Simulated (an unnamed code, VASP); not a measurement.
## Pb: VASP beside the unnamed code

```
Pb
1.0
     0.00000    3.47339    3.43900
     3.47339    0.00000    3.43900
     3.47339    3.47339    0.00000
Pb
2
Cartesian
  0.0000 0.0000 0.0000
  1.7367 1.7367 1.7195
```

Change from the starting cell: equal xx and yy strain of +1 %.

Alike in both runs: task single point; functional LDA; k mesh 8 × 8 × 8; occupations fermi-dirac, width 0.05 eV; no spin polarisation.

```csv
,VASP,unnamed code
version,VASP 6.6.1,unnamed code
potentials or method,"VASP PAW LDA potentials, release 64 (Pb_d), cutoff 520 eV","all-electron LAPW, scalar-relativistic"
```

```tsv
	VASP	unnamed code	unnamed code less VASP
pressure (GPa)	-1.3	-1.3	-0.01
traceless stress, the component that is largest in VASP (GPa)	0.08	0.08	0.000
```

LDA's correlation is that of Perdew and Zunger in VASP and of Perdew and Wang (1992) in the unnamed code. The unnamed code ran all-electron here, and VASP with PAW potentials.

Spin-orbit coupling is off throughout.

Time and hardware:

- unnamed code: 29 s of wall time on 1 thread of an Intel Xeon Platinum 8488C (Sapphire Rapids), started by `dft run input.yaml --threads 1 --pin off --max-ram 3072MiB --backend cpu --events-out ev --progress --plain --runs-dir out`.

Each time is that of a single run on a shared host, so it is rough. A run may also have computed things that aren't shown. The unnamed code was a development build.
